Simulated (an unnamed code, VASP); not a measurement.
Two plane-wave programs on CsMgAuC6N6

```
Cs Mg C Au N
1.0
     0.00000    5.55703    5.55703
     5.55703    0.00000    5.55703
     5.55703    5.55703    0.00000
Cs Mg C Au N
1 1 6 1 6
Cartesian
  8.3356 8.3356 8.3356
  5.5570 5.5570 5.5570
  2.2233 5.5570 5.5570
  5.5570 5.5570 2.2233
  5.5570 8.8908 5.5570
  8.8908 5.5570 5.5570
  5.5570 5.5570 8.8908
  5.5570 2.2233 5.5570
  0.0000 0.0000 0.0000
  3.3893 5.5570 5.5570
  5.5570 5.5570 3.3893
  5.5570 7.7248 5.5570
  7.7248 5.5570 5.5570
  5.5570 5.5570 7.7248
  5.5570 3.3893 5.5570
```

Alike in both runs: functional PBE; k mesh 4 × 4 × 4; occupations gaussian, width 0.1 eV; collinear spin.

The unnamed code relaxed the structure, and its values are those at the end. VASP's run is a single point on that final structure, the one shown.

```csv
,VASP,unnamed code
version,VASP 6.6.1,unnamed code
potentials or method,"VASP PAW PBE potentials, release 64 (Cs_sv, Mg, C, Au, N)","scalar-relativistic, plane waves, PAW"
plane-wave cutoff (eV),520,420
valence electrons in the cell,76,92
```

```csv
,VASP,unnamed code,unnamed code less VASP
gap on the k mesh at the Fermi level (eV),0.59,0.60,+0.008
least direct gap on the mesh (eV),0.59,0.60,+0.008
pressure (GPa),0.4,0.1,-0.28
rms of the force components (eV/Å),0.211,0.015,-0.1966
net moment per atom (μB),0.13,0.13,0.000
size of the moment on the site where the two differ most (μB),0.14,0.06,-0.077
```

Site moments also hang on the region over which each program counts them. One of these differences is far larger than is usual between the two programs; its cause wasn't traced. The functional is the same, so the differences come from potentials, cutoffs and numerics. VASP's potentials hold 76 valence electrons a cell and the unnamed code's 92, so a difference there can come from the potentials and not from the codes.

Neither program's run includes spin-orbit coupling. Noted on VASP's run: the standard files for N, O and F lose accuracy on very short bonds.

How long it took:

|  | unnamed code | VASP |
| --- | --- | --- |
| wall time | 155 s | not given |
| run on | 1 thread | 1 core |
| processor | Intel Xeon Platinum 8488C (Sapphire Rapids) | Intel Xeon 8259CL |
| launch command | `dft run input.yaml --threads 1 --pin off --max-ram 2560MiB --backend cpu --events-out ev --progress --plain --runs-dir out` | `mpirun -np 1 vasp_std > vasp.out` |

Each time is that of a single run on a shared host, so it is rough. The unnamed code's time covers its whole relaxation, of 10 steps. The unnamed code was a development build.
